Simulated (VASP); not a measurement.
# GaSi16O32 (a cell with a defect): single point with PBEsol

System: GaSi16O32 (a cell with a defect).

```
CELL_PARAMETERS angstrom
0.05431 6.18550 6.19233
0.05431 -6.18550 6.19233
7.14000 0.00000 0.00000
ATOMIC_POSITIONS crystal
Si 0.16829 0.86825 0.62112
Si 0.35224 0.07113 0.09681
Si 0.33566 0.59929 0.83730
Si 0.15567 0.43492 0.38335
Si 0.33733 0.16738 0.53690
Si 0.59124 0.38421 0.69294
Si 0.15556 0.32664 0.98748
Si 0.93657 0.06391 0.75572
Si 0.70697 0.38737 0.11126
Si 0.85256 0.58689 0.57752
Si 0.82691 0.11984 0.36822
Si 0.63723 0.93828 0.89024
Si 0.84361 0.68726 0.00702
Si 0.07667 0.88930 0.20816
Si 0.61950 0.83589 0.49456
Si 0.44979 0.61595 0.23642
O 0.77179 0.25910 0.23975
O 0.51145 0.01538 0.01993
O 0.98256 0.77276 0.08449
O 0.48482 0.77041 0.36933
O 0.65295 0.34355 0.89932
O 0.33946 0.11220 0.31264
O 0.90723 0.17059 0.56397
O 0.12753 0.32655 0.20433
O 0.26572 0.01483 0.65470
O 0.23206 0.92713 0.07160
O 0.18759 0.47946 0.86354
O 0.27751 0.57173 0.32215
O 0.31958 0.22620 0.98317
O 0.98809 0.90407 0.67524
O 0.21947 0.32111 0.54349
O 0.47273 0.51194 0.71622
O 0.23124 0.72943 0.74100
O 0.01059 0.54116 0.46870
O 0.52076 0.24365 0.56389
O 0.04310 0.12646 0.92117
O 0.13058 0.81509 0.40715
O 0.85205 0.64693 0.78697
O 0.42583 0.65338 0.01440
O 0.56819 0.84804 0.71217
O 0.85514 0.49433 0.07721
O 0.73258 0.42940 0.54452
O 0.68827 0.00261 0.40883
O 0.76425 0.05221 0.83617
O 0.77380 0.72333 0.47273
O 0.58217 0.49424 0.23762
O 0.68264 0.78368 0.04319
O 0.95955 0.03684 0.27850
Ga 0.94052 0.38605 0.81483
```

* Program: VASP 6.6.1
* Task: single point
* Functional: PBEsol
* Potentials or basis: VASP PAW PBE potentials, release 64 (Si, O, Ga_d)
* Cutoff: 520 eV
* k mesh: 1 × 1 × 1
* Occupations: fermi-dirac, width 0.02 eV
* Spin: collinear spin
* Dipole correction: no
* Further INCAR settings: LREAL = Auto; ALGO = Normal; EDIFF = 1e-06; NBANDS = 168

```
Pressure                                              : 5.5 GPa
Largest force                                         : 7.540 eV/Å
Band gap on the k mesh                                : 0.77 eV
Net moment                                            : 1.00 μB per cell
Site moments                                          : Si +0.00, +0.01, -0.00, +0.14 (each value once); O +0.00, -0.00, +0.01, +0.02, +0.03, +0.07, +0.06 (each value once); Ga +0.23 μB
Valence electrons inside the program's atomic spheres : Si 1.69, 1.70, 1.63, 1.59, 1.47, 1.68, 1.65, 1.71, 1.64, 1.73, 1.67, 1.56, 1.60 (each value once); O 5.29, 5.28, 5.30, 5.20, 5.22, 5.26, 5.21, 5.15, 5.19, 5.17, 5.24, 5.18, 5.27, 5.11, 5.08, 5.25, 5.12 (each value once); Ga 11.71
```

Forces in eV/Å, atoms in the order of the input:
```
Si  -1.438 -0.650 -3.135
Si  -0.022 -0.460 -1.833
Si  -1.540  0.013 -1.303
Si   0.273 -1.895  1.148
Si  -1.818 -0.270  1.296
Si  -2.975  2.997 -0.055
Si  -2.007  2.449 -2.809
Si  -0.037 -1.141  1.842
Si   0.872 -2.552 -0.035
Si  -1.344  2.470 -2.960
Si   2.236 -1.840 -1.054
Si   2.693  1.608 -3.679
Si  -0.401 -0.499 -3.560
Si   1.016 -1.457  2.642
Si  -1.599  1.654  3.070
Si   0.819 -2.866 -0.169
O    0.045  0.627 -1.112
O   -0.321  0.611  0.747
O    0.452  0.905  1.240
O   -0.976  0.411 -1.250
O    1.548  0.401 -0.421
O    3.057  0.091  0.714
O    1.250 -0.390  0.453
O    2.755 -1.473  0.063
O   -0.734 -0.802  4.635
O    1.335 -1.005 -0.766
O    0.751  0.625  2.934
O   -0.321  1.733 -0.258
O   -1.232 -1.180  0.654
O    0.533  1.627 -0.158
O    0.727  2.086 -0.556
O    0.182 -4.536 -0.066
O   -0.162  0.995  0.690
O   -0.638  1.468 -0.079
O    1.275 -0.907 -3.059
O   -0.633 -0.395  0.350
O   -0.755  0.122  1.180
O    1.301 -0.665  1.123
O    1.342 -0.672  0.139
O   -0.494 -0.476 -0.095
O    0.294 -2.428  2.399
O    1.766 -1.488  1.217
O    0.811 -0.065 -2.310
O    0.195 -0.033  0.744
O   -1.405 -2.794  0.008
O   -0.931  2.434 -0.537
O   -1.339  0.673  1.902
O   -3.702  6.554  0.440
Ga  -0.706  0.384 -0.373
```

Stress tensor (GPa, compression positive):
```
 5.92  1.30  0.96
 1.30  6.41 -0.32
 0.96 -0.32  4.11
```

Levels at points of the mesh, in eV from the valence-band top:
Spin up:
| k point | band 131 | band 132 | band 133 | band 134 | band 135 | band 136 | band 137 | band 138 | band 139 | band 140 |
| --- | --- | --- | --- | --- | --- | --- | --- | --- | --- | --- |
| (0.00, 0.00, 0.00) | -4.22 | -3.91 | -3.85 | -2.60 | 0.00 | 0.97 | 1.80 | 2.24 | 2.76 | 2.97 |
Spin down:
| k point | band 130 | band 131 | band 132 | band 133 | band 134 | band 135 | band 136 | band 137 | band 138 | band 139 |
| --- | --- | --- | --- | --- | --- | --- | --- | --- | --- | --- |
| (0.00, 0.00, 0.00) | -4.27 | -4.19 | -3.87 | -3.81 | -2.32 | 0.77 | 0.99 | 1.95 | 2.28 | 2.90 |

It took 8.8 min on 1 thread of Oxide Virtual Turin-like Processor, on a shared host, peak memory 0.72 GiB.

Caveat: the k points lie up to 0.88 Å⁻¹ apart, too coarse for converged energies, forces and pressures; the PAW data sets were made with another functional, which shifts forces and pressure a little.
